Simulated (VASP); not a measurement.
A run of VASP 6.6.1 is set up as follows.

INCAR

```
  PREC = Accurate
  ENCUT = 420
  EDIFF = 1E-6
  ISMEAR = 0
  SIGMA = 0.02
  LREAL = F
  LASPH = T
  NELM = 120
  ALGO = Normal
  ISIF = 2
  LWAVE = F
  LCHARG = F
  LDIPOL = T
  IDIPOL = 3
  DIPOL = 0.5 0.5 0.500
  GGA = PE
  NBANDS = 11
  GGA_COMPAT = F
  NELMDL = -8
```

File KPOINTS:

```
Automatic mesh
0
Gamma
  12 12 1
```

Contents of POSCAR:

```
BP
1.0
    3.2210000000      0.0000000000      0.0000000000
   -1.6105000000      2.7894678256      0.0000000000
    0.0000000000      0.0000000000     28.0000000000
B P
1 1
Direct
    0.3333333333      0.6666666667      0.5101964286
    0.6666666667      0.3333333333      0.4898035714
```

Potentials or basis: VASP PAW PBE potentials, release 64 (B, P).

Run with:

```sh
$ cat potpaw_PBE.64/B/POTCAR potpaw_PBE.64/P/POTCAR > POTCAR
$ mpirun -np 1 vasp_std > vasp.out
```

Q: Predict the largest force.

A: 2.427 eV/Å.

Q: What does it give for the band gap on the k mesh?

A: 1.30 eV.

Forces in eV/Å, atoms in the order of the input:
```
B    0.000  0.000 -2.427
P    0.000  0.000  2.427
```

Run time: the PBE single point behind this (2 atoms in its input) took 32 s on one MPI rank of Intel Xeon 6975P-C (Granite Rapids). The host was shared with other jobs, which can slow a run.
